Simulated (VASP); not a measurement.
# Pb33S32 (a cell with a defect) in VASP: a series of runs

The runs below take Pb33S32 (a cell with a defect) through single point, with PBEsol.

Program: VASP 6.6.1. These are calculated values, not measurements. Logs are shortened: lines on timing, memory, paths and dates and some standing lists are left out, and cuts for length are marked.

### Step 1. The cell of the first run

The cell holds a defect, 65 atoms: a = 11.800 Å, b = 11.800 Å, c = 11.800 Å, α = 90.00°, β = 90.00°, γ = 90.00°.

### Step 2. Single point, PBEsol

INCAR

```
SYSTEM = Pb33S32
PREC     = Accurate       ! precision mode
ENCUT    = 520            ! plane-wave cutoff, eV
EDIFF    = 1E-6           ! SCF threshold, eV
ISMEAR   = -1             ! smearing method
SIGMA    = 0.05           ! smearing width, eV
LREAL    = Auto         
LASPH    = .TRUE.         ! aspherical terms in the spheres
NELM     = 80             ! most SCF steps
ALGO     = Normal         ! electronic algorithm
ISIF     = 2              ! what is computed and relaxed
LWAVE    = .FALSE.        ! write WAVECAR
LCHARG   = .FALSE.        ! write CHGCAR
GGA      = PS             ! functional
NBANDS   = 365            ! bands
NELECT   = 652.0        
ISYM     = 0            
LUSENCCL = .FALSE.
```

KPOINTS

```
Automatic mesh
0
Gamma
  1 1 1
  0.25 0.25 0.25
```

POSCAR

```
Pb33S32
1.0
   11.8000000000      0.0000000000      0.0000000000
    0.0000000000     11.8000000000      0.0000000000
    0.0000000000      0.0000000000     11.8000000000
S Pb
32 33
Direct
    0.2478900000      0.9982760000      0.0013240000
    0.2499800000      0.9970620000      0.5012830000
    0.2482460000      0.4984330000      0.0017810000
    0.2464270000      0.4958250000      0.5032980000
    0.7478490000      0.9970590000      0.0036690000
    0.7515870000      0.0011510000      0.5052700000
    0.7497820000      0.4958310000      0.0003310000
    0.7596720000      0.4878320000      0.5135310000
    0.9981230000      0.2480510000      0.0013210000
    0.9969020000      0.2501420000      0.5012810000
    0.9968990000      0.7480090000      0.0036710000
    0.0009900000      0.7517480000      0.5052730000
    0.4982800000      0.2483980000      0.0017750000
    0.4956680000      0.2465920000      0.5032930000
    0.4956710000      0.7499330000      0.0003300000
    0.4876690000      0.7598350000      0.5135340000
    0.9973950000      0.9975540000      0.2531340000
    0.9992340000      0.9993990000      0.7527920000
    0.9991520000      0.4962200000      0.2496860000
    0.9971690000      0.4997450000      0.7509750000
    0.4960610000      0.9993090000      0.2496830000
    0.4995800000      0.9973310000      0.7509740000
    0.4871250000      0.4872760000      0.2406210000
    0.4958730000      0.4960330000      0.7528510000
    0.2482570000      0.2484160000      0.2516280000
    0.2478230000      0.2479840000      0.7514950000
    0.2465350000      0.7498900000      0.2493920000
    0.2497960000      0.7479350000      0.7506500000
    0.7497330000      0.2466970000      0.2493860000
    0.7477740000      0.2499620000      0.7506450000
    0.7594120000      0.7595740000      0.2418740000
    0.7514130000      0.7515800000      0.7549670000
    0.9984820000      0.9986490000      0.0015720000
    0.0032770000      0.0034520000      0.5031590000
    0.0015960000      0.4966120000      0.9972610000
    0.9974840000      0.4974380000      0.5023340000
    0.4964440000      0.0017590000      0.9972640000
    0.4972700000      0.9976380000      0.5023290000
    0.4958510000      0.4960110000      0.0024170000
    0.4731230000      0.4732910000      0.5256250000
    0.2467670000      0.2469320000      0.0000710000
    0.2431750000      0.2433450000      0.5015920000
    0.2431630000      0.7483670000      0.9969500000
    0.2490930000      0.7488610000      0.5022800000
    0.7481970000      0.2433280000      0.9969460000
    0.7486950000      0.2492570000      0.5022760000
    0.7486120000      0.7487780000      0.0030690000
    0.7742870000      0.7744600000      0.5282240000
    0.2437630000      0.0018140000      0.2499000000
    0.2479900000      0.9986600000      0.7519490000
    0.2488590000      0.4962100000      0.2494610000
    0.2434080000      0.4965740000      0.7552620000
    0.7488750000      0.9976750000      0.2509400000
    0.7496180000      0.0032480000      0.7569720000
    0.7717000000      0.4736200000      0.2271230000
    0.7486060000      0.4972870000      0.7513420000
    0.0016490000      0.2439260000      0.2499020000
    0.9984960000      0.2481580000      0.7519430000
    0.9975100000      0.7490400000      0.2509410000
    0.0030770000      0.7497970000      0.7569810000
    0.4960470000      0.2490160000      0.2494550000
    0.4964010000      0.2435760000      0.7552630000
    0.4734540000      0.7718580000      0.2271220000
    0.4971200000      0.7487730000      0.7513370000
    0.6240540000      0.6242190000      0.3785590000
```

Potentials or basis: VASP PAW PBE potentials, release 64 (S, Pb_d).

Command:

```
> cat potpaw_PBE.64/S/POTCAR potpaw_PBE.64/Pb_d/POTCAR > POTCAR
> mpirun -np 1 vasp_std > vasp.out
```

OUTCAR:

```text
SYSTEM = Pb33S32
   PREC = Accurate
   ENCUT = 520
   EDIFF = 1E-6
   ISMEAR = -1
   LREAL = Auto
   LASPH = .TRUE.
   NELM = 80
   ISIF = 2
   GGA = PS
   NELECT = 652.0
   ISYM = 0

 ion  position               nearest neighbor table
   1  0.248  0.998  0.001-  37 2.93  49 2.93  41 2.93  50 2.94  33 2.94  43 2.95
   2  0.250  0.997  0.501-  42 2.91  34 2.91  38 2.92  44 2.93  50 2.96  49 2.97
   3  0.248  0.498  0.002-  52 2.91  35 2.91  39 2.92  51 2.92  43 2.95  41 2.97
   4  0.246  0.496  0.503-  40 2.70  36 2.94  52 2.97  42 2.98  44 2.99  51 3.00
   5  0.748  0.997  0.004-  45 2.91  54 2.91  53 2.92  47 2.93  33 2.96  37 2.97
   6  0.752  0.001  0.505-  48 2.70  46 2.93  34 2.97  54 2.97  38 3.00  53 3.00
   7  0.750  0.496  0.000-  55 2.70  56 2.94  35 2.97  45 2.98  47 2.98  39 3.00
   8  0.760  0.488  0.514-  65 2.77  56 2.81  36 2.81  46 2.82  55 3.39  40 3.39  48 3.39
   9  0.998  0.248  0.001-  35 2.93  57 2.93  41 2.93  58 2.94  33 2.94  45 2.95
  10  0.997  0.250  0.501-  42 2.91  34 2.91  36 2.92  46 2.93  58 2.96  57 2.97
  11  0.997  0.748  0.004-  43 2.91  60 2.91  59 2.92  47 2.93  33 2.96  35 2.97
  12  0.001  0.752  0.505-  48 2.70  44 2.93  34 2.97  60 2.97  36 3.00  59 3.00
  13  0.498  0.248  0.002-  62 2.91  37 2.91  39 2.92  61 2.92  45 2.95  41 2.97
  14  0.496  0.247  0.503-  40 2.70  38 2.94  62 2.97  42 2.98  46 2.99  61 3.00
  15  0.496  0.750  0.000-  63 2.70  64 2.94  37 2.97  43 2.98  47 2.98  39 3.00
  16  0.488  0.760  0.514-  65 2.77  64 2.81  38 2.81  44 2.82  63 3.39  40 3.39  48 3.39
  17  0.997  0.998  0.253-  49 2.91  57 2.91  59 2.93  53 2.93  34 2.95  33 2.97
  18  0.999  0.999  0.753-  50 2.94  58 2.94  33 2.94  60 2.95  54 2.95  34 2.95
  19  0.999  0.496  0.250-  55 2.71  51 2.95  57 2.98  35 2.98  36 2.98  59 2.98
  20  0.997  0.500  0.751-  52 2.91  35 2.91  56 2.93  36 2.93  60 2.95  58 2.97
  21  0.496  0.999  0.250-  63 2.71  61 2.95  49 2.98  37 2.98  38 2.98  53 2.98
  22  0.500  0.997  0.751-  62 2.91  37 2.91  64 2.93  38 2.93  54 2.95  50 2.97
[... 60 lines left out ...]
  62  0.496  0.244  0.755-  22 2.91  13 2.91  26 2.93  30 2.97  14 2.97  24 2.98  40 3.84  37 4.04
                            50 4.12  45 4.12  54 4.12  41 4.13
  63  0.473  0.772  0.227-  15 2.70  27 2.70  21 2.71  65 3.06  23 3.37  31 3.38  16 3.39  49 3.84
                            37 3.85  43 3.85
  64  0.497  0.749  0.751-  16 2.81  28 2.92  22 2.93  15 2.94  24 2.98  32 3.00
  65  0.624  0.624  0.379-  16 2.77   8 2.77  31 2.78  23 2.81  40 3.06  63 3.06  55 3.06  48 3.07

IMPORTANT INFORMATION: All symmetrisations will be switched off!
NOSYMM: (Re-)initialisation of all symmetry stuff for point group C_1.

----------------------------------------------------------------------------------------

                                     Primitive cell

  volume of cell :    1643.0320

  direct lattice vectors                    reciprocal lattice vectors
    11.800000000  0.000000000  0.000000000     0.084745763  0.000000000  0.000000000
     0.000000000 11.800000000  0.000000000     0.000000000  0.084745763  0.000000000
     0.000000000  0.000000000 11.800000000     0.000000000  0.000000000  0.084745763

  length of vectors
    11.800000000 11.800000000 11.800000000     0.084745763  0.084745763  0.084745763

  position of ions in fractional coordinates (direct lattice)
     0.247890000  0.998276000  0.001324000
     0.249980000  0.997062000  0.501283000
     0.248246000  0.498433000  0.001781000
     0.246427000  0.495825000  0.503298000
     0.747849000  0.997059000  0.003669000
     0.751587000  0.001151000  0.505270000
[... 57 lines left out ...]
     0.497120000  0.748773000  0.751337000
     0.624054000  0.624219000  0.378559000

  ion indices of the primitive-cell ions
   primitive index   ion index
                 1           1
                 2           2
                 3           3
                 4           4
                 5           5
                 6           6
[... 57 lines left out ...]
                64          64
                65          65

----------------------------------------------------------------------------------------

 KPOINTS: Automatic mesh

Automatic generation of k-mesh.
 Grid dimensions read from file:
 generate k-points for:    1    1    1

 Generating k-lattice:

  Cartesian coordinates                     Fractional coordinates (reciprocal lattice)
     0.084745763  0.000000000  0.000000000     1.000000000  0.000000000  0.000000000
     0.000000000  0.084745763  0.000000000     0.000000000  1.000000000  0.000000000
     0.000000000  0.000000000  0.084745763     0.000000000  0.000000000  1.000000000

  Length of vectors
     0.084745763  0.084745763  0.084745763

  Shift w.r.t. Gamma in fractional coordinates (k-lattice)
     0.250000000  0.250000000  0.250000000

 Subroutine IBZKPT returns following result:
 ===========================================

[... 15 lines left out ...]
   NGXF,Y,Z  is equivalent  to a cutoff of  25.36, 25.36, 25.36 a.u.
 SYSTEM =  Pb33S32
   PREC   = accura    normal or accurate (medium, high low for compatibility)
   ISTART =      0    job   : 0-new  1-cont  2-samecut
   ICHARG =      2    charge: 1-file 2-atom 10-const
   ISPIN  =      1    spin polarized calculation?
   LNONCOLLINEAR =      F non collinear calculations
   LSORBIT =      F    spin-orbit coupling
   LASPH  =      T    aspherical Exc in radial PAW
   ENCUT  =  520.0 eV  38.22 Ry    6.18 a.u.  21.94 21.94 21.94*2*pi/ulx,y,z
   NELM   =     80;   NELMIN=  2; NELMDL= -5     # of ELM steps
   EDIFF  = 0.1E-05   stopping-criterion for ELM
   LREAL  =      T    real-space projection
   EDIFFG = 0.1E-04   stopping-criterion for IOM
   NSW    =      0    number of steps for IOM
   IBRION =     -1    ionic relax: 0-MD 1-quasi-New 2-CG
   NFREE  =      0    steps in history (QN), initial steepest desc. (CG)
   ISIF   =      2    stress and relaxation
   ISYM   =      0    0-nonsym 1-usesym 2-fastsym
   POTIM  = 0.5000    time-step for ionic-motion
   TEBEG  =    0.0;   TEEND  =   0.0 temperature during run
   PSTRESS=    0.0 pullay stress
   NELECT =     652.0000    total number of electrons
   NUPDOWN=      -1.0000    fix difference up-down
   EMIN   =  10.00;   EMAX   =-10.00  energy-range for DOS
   EFERMI =   0.00;   METHOD = LEGACY
   ISMEAR =    -1;   SIGMA  =   0.05  broadening in eV -4-tet -1-fermi 0-gaus
   EFERMI_NEDOS =   21; number of points for ismear=-14 and -15
   IALGO  =     38    algorithm
   IMIX   =      4    mixing-type and parameters
     AMIX     =   0.40;   BMIX     =  1.00
     AMIX_MAG =   1.60;   BMIX_MAG =  1.00
  volume/ion in A,a.u.               =      25.28       170.58
  Fermi-wavevector in a.u.,A,eV,Ry     =   1.203027  2.273391 19.691356  1.447274
  Thomas-Fermi vector in A             =   2.338792
   LORBIT       =      0    0 simple, 1 ext, 2 COOP (PROOUT), +10 PAW based schemes
   GGA     = PS    functional components
   LHFCALC =     F    Hartree Fock is set to
   AEXX    =    0.0000 exact exchange contribution
   IVDW    =     0    specifies the selected vdW correction
   LEPSILON=     F    determine dielectric tensor
   LRPA    =     F    only Hartree local field effects (RPA)
 non-spin polarized calculation
  energy-cutoff  :      520.00
  volume of cell :     1643.03
 maximum number of plane-waves:     44287
 NGX is ok and might be reduce to    90

 number of electron     652.0000020 magnetization

 Free energy of the ion-electron system (eV)
  ---------------------------------------------------
  ext. energy  EPLUGINS =         0.00000000
  ---------------------------------------------------
  free energy    TOTEN  =      -317.52100837 eV

  energy without entropy =     -317.52100291  energy(sigma->0) =     -317.52100564

 E-fermi :   6.3538     XC(G=0): -10.0207

 val. band max:        5.6937122220   @ k =  -0.2500  -0.2500   0.2500
 cond. band min:       7.0248249604   @ k =   0.2500   0.2500   0.2500
 fundamental gap:      1.3311127384
 Fermi energy:         6.3538397490

 k-point     1 :       0.2500    0.2500    0.2500
  band No.  band energies     occupation
      1     -11.1752      2.00000
      2     -11.1727      2.00000
      3     -11.1706      2.00000
      4     -11.0091      2.00000
      5     -11.0091      2.00000
      6     -10.8953      2.00000
[... 1353 lines left out ...]
    337       7.8426      0.00000
    338       7.8546      0.00000
 [bands above 338 left out]

------------------------ aborting loop because EDIFF is reached ----------------------------------------

  FORCE on cell =-STRESS in cart. coord.  units (eV):
  Direction    XX          YY          ZZ          XY          YZ          ZX
  --------------------------------------------------------------------------------------
  -------------------------------------------------------------------------------------
  Total       -5.1689084     -5.1728519     -5.1426055      0.0078070      0.0109441     -0.0024811
  in kB       -5.0403814     -5.0442268     -5.0147325      0.0076129      0.0106719     -0.0024194
  external PRESSURE =      -5.0331135 kB  Pullay stress =       0.0000000 kB

 VOLUME and BASIS-vectors are now :
 -----------------------------------------------------------------------------
  energy-cutoff  :      520.00
  volume of cell :     1643.03
      direct lattice vectors                 reciprocal lattice vectors
    11.800000000  0.000000000  0.000000000     0.084745763  0.000000000  0.000000000
     0.000000000 11.800000000  0.000000000     0.000000000  0.084745763  0.000000000
     0.000000000  0.000000000 11.800000000     0.000000000  0.000000000  0.084745763

 POSITION                                       TOTAL-FORCE (eV/Angst)
 -----------------------------------------------------------------------------------
      2.92510     11.77966      0.01562        -0.004644     -0.001507     -0.002370
      2.94976     11.76533      5.91514        -0.005851      0.005719     -0.004848
      2.92930      5.88151      0.02102         0.008832     -0.006578      0.010253
      2.90784      5.85074      5.93892        -0.003408     -0.005261      0.001232
      8.82462     11.76530      0.04329        -0.007233      0.006199     -0.005755
      8.86873      0.01358      5.96219        -0.008791     -0.009503     -0.008727
[... 57 lines left out ...]
      5.86602      8.83552      8.86578         0.004294      0.009838      0.004971
      7.36384      7.36578      4.46700        -0.006059     -0.007974     -0.023377
 -----------------------------------------------------------------------------------
    total drift:                               -0.047568     -0.038709      0.004369

  FREE ENERGIE OF THE ION-ELECTRON SYSTEM (eV)
  ---------------------------------------------------
  free  energy   TOTEN  =      -317.5210083715 eV

  energy  without entropy=     -317.5210029107  energy(sigma->0) =     -317.52100564
```

Run time: 6.1 min. Hardware: 1 × NVIDIA H100 80GB with 1 thread of AMD EPYC 7R13 (Zen 3), shared host; peak memory 2.8 GiB.

What came out:

| Property | Result |
| --- | --- |
| Free energy | -317.5210 eV |
| Largest force | 0.039 eV/Å |

Forces on the atoms (eV/Å):
```
S   -0.005 -0.002 -0.002
S   -0.006  0.006 -0.005
S    0.009 -0.007  0.010
S   -0.003 -0.005  0.001
S   -0.007  0.006 -0.006
S   -0.009 -0.010 -0.009
S   -0.001 -0.009 -0.006
S    0.000 -0.014  0.000
S   -0.003 -0.004 -0.002
S    0.006 -0.006 -0.005
S    0.007 -0.008 -0.006
S   -0.010 -0.009 -0.009
S   -0.007  0.009  0.011
S   -0.005 -0.003  0.001
S   -0.010 -0.001 -0.007
S   -0.014  0.000  0.000
S   -0.003 -0.003 -0.014
S   -0.001  0.000 -0.001
S    0.011 -0.008 -0.009
S   -0.002 -0.014  0.000
S   -0.007  0.010 -0.009
S   -0.014 -0.002  0.000
S    0.013  0.012  0.015
S   -0.007 -0.007  0.012
S    0.009  0.010 -0.004
S   -0.003 -0.003 -0.002
S   -0.007  0.002 -0.005
S   -0.004 -0.007  0.004
S    0.001 -0.007 -0.006
S   -0.007 -0.004  0.004
S    0.005  0.004 -0.016
S   -0.008 -0.009 -0.012
Pb   0.005  0.004 -0.006
Pb  -0.004 -0.003  0.000
Pb   0.004  0.010 -0.003
Pb  -0.001  0.004  0.017
Pb   0.012  0.005 -0.003
Pb   0.005  0.000  0.015
Pb   0.020  0.019 -0.016
Pb   0.003  0.003  0.003
Pb   0.000 -0.003  0.005
Pb   0.009  0.007  0.010
Pb   0.007  0.019  0.003
Pb   0.011  0.004  0.013
Pb   0.016  0.008  0.004
Pb   0.005  0.011  0.012
Pb   0.005  0.005  0.015
Pb  -0.019 -0.022 -0.026
Pb  -0.004  0.002  0.008
Pb   0.000 -0.007 -0.002
Pb  -0.021  0.011  0.012
Pb  -0.006  0.011 -0.002
Pb   0.007 -0.006  0.009
Pb   0.002  0.001 -0.004
Pb   0.000  0.009  0.001
Pb   0.007  0.005  0.003
Pb   0.001 -0.003  0.009
Pb  -0.008  0.000  0.002
Pb  -0.003  0.006  0.011
Pb   0.001 -0.001 -0.004
Pb   0.012 -0.021  0.011
Pb   0.011 -0.006 -0.003
Pb   0.006  0.004  0.001
Pb   0.004  0.010  0.005
Pb  -0.006 -0.008 -0.023
```

Caveat: the cell carries a net charge on a neutralising background, which shifts energy and pressure; the cell is charged against a uniform background, so pressure and absolute levels hang on convention; the PAW data sets were made with another functional, which shifts forces and pressure a little; spin-orbit coupling is left out, which moves the levels of the heavy elements.

### Step 3. Single point, PBEsol

Changes to INCAR since step 2:

```diff
@@ -2,3 +2,3 @@
 PREC     = Accurate       ! precision mode
-ENCUT    = 520            ! plane-wave cutoff, eV
+ENCUT    = 400            ! plane-wave cutoff, eV
 EDIFF    = 1E-6           ! SCF threshold, eV
@@ -8,3 +8,3 @@
 LASPH    = .TRUE.         ! aspherical terms in the spheres
-NELM     = 80             ! most SCF steps
+NELM     = 120            ! most SCF steps
 ALGO     = Normal         ! electronic algorithm
@@ -16,3 +16,3 @@
 NELECT   = 652.0        
-ISYM     = 0            
-LUSENCCL = .FALSE.
+ISYM     = -1           
+GGA_COMPAT= .FALSE.
```

KPOINTS

```
explicit points
1
Reciprocal
  0.25000000   0.25000000   0.25000000 1
```

POSCAR is that of step 2.

Potentials or basis: VASP PAW PBE potentials, release 64 (S, Pb_d).

Command:

```
> cat potpaw_PBE.64/S/POTCAR potpaw_PBE.64/Pb_d/POTCAR > POTCAR
> mpirun -np 1 vasp_std > vasp.out
```

Wall time 12 min (1 thread of AMD EPYC 9R45 (Zen 5), shared host); peak memory 1.1 GiB.

The run converged. Its results:

| Quantity | Value |
| --- | --- |
| Free energy | -317.4824 eV |
| Largest force | 0.042 eV/Å |

Forces in eV/Å, atoms in the order of the input:
```
S   -0.001  0.000  0.000
S    0.001  0.002  0.000
S    0.000  0.000  0.001
S    0.001 -0.001  0.002
S   -0.001  0.000  0.001
S   -0.001  0.005 -0.002
S    0.000 -0.001 -0.002
S   -0.002  0.004 -0.005
S    0.000 -0.001  0.000
S    0.002  0.001  0.000
S    0.000 -0.001  0.001
S    0.005 -0.001 -0.002
S   -0.001  0.000  0.001
S   -0.001  0.001  0.002
S   -0.001  0.000 -0.002
S    0.004 -0.002 -0.005
S   -0.002 -0.002  0.000
S   -0.001 -0.001 -0.001
S    0.004  0.001 -0.002
S    0.001 -0.001 -0.001
S    0.001  0.003 -0.002
S   -0.001  0.001 -0.001
S   -0.005 -0.005 -0.004
S    0.000  0.000  0.004
S    0.001  0.001  0.001
S   -0.001  0.000  0.000
S   -0.002  0.002 -0.002
S    0.002  0.000 -0.001
S    0.002 -0.002 -0.002
S    0.000  0.002 -0.001
S    0.001  0.001  0.000
S    0.000 -0.001  0.005
Pb   0.000  0.000  0.000
Pb   0.003  0.003  0.002
Pb  -0.001 -0.001  0.001
Pb   0.003 -0.002  0.001
Pb  -0.001 -0.001  0.001
Pb  -0.002  0.004  0.002
Pb   0.002  0.001  0.003
Pb  -0.002 -0.002 -0.002
Pb  -0.003 -0.003  0.006
Pb   0.000  0.000 -0.003
Pb   0.001  0.000 -0.003
Pb  -0.003 -0.002  0.004
Pb   0.001  0.001 -0.003
Pb  -0.002 -0.003  0.004
Pb  -0.001  0.000  0.001
Pb  -0.022 -0.023 -0.027
Pb  -0.001  0.003  0.000
Pb  -0.001 -0.005  0.002
Pb   0.000 -0.006  0.001
Pb   0.002  0.003 -0.003
Pb  -0.002 -0.002 -0.001
Pb   0.001  0.008  0.003
Pb  -0.001  0.004  0.003
Pb   0.001 -0.004  0.003
Pb   0.003 -0.001  0.000
Pb  -0.005 -0.001  0.002
Pb  -0.002 -0.002  0.000
Pb   0.008  0.001  0.003
Pb  -0.006  0.000  0.001
Pb   0.003  0.002 -0.003
Pb   0.004 -0.001  0.002
Pb  -0.004  0.001  0.004
Pb   0.024  0.024  0.012
```

Levels at points of the mesh, in eV from the Fermi level:
```tsv
k point	band 322	band 323	band 324	band 325	band 326	band 327	band 328	band 329	band 330	band 331
(0.25, 0.25, 0.25)	-1.19	-0.92	-0.90	-0.90	-0.66	0.68	0.77	0.77	0.91	0.97
```

Caveat: the cell carries a net charge on a neutralising background, which shifts energy and pressure; the cell is charged against a uniform background, so pressure and absolute levels hang on convention; the PAW data sets were made with another functional, which shifts forces and pressure a little; spin-orbit coupling is left out, which moves the levels of the heavy elements.
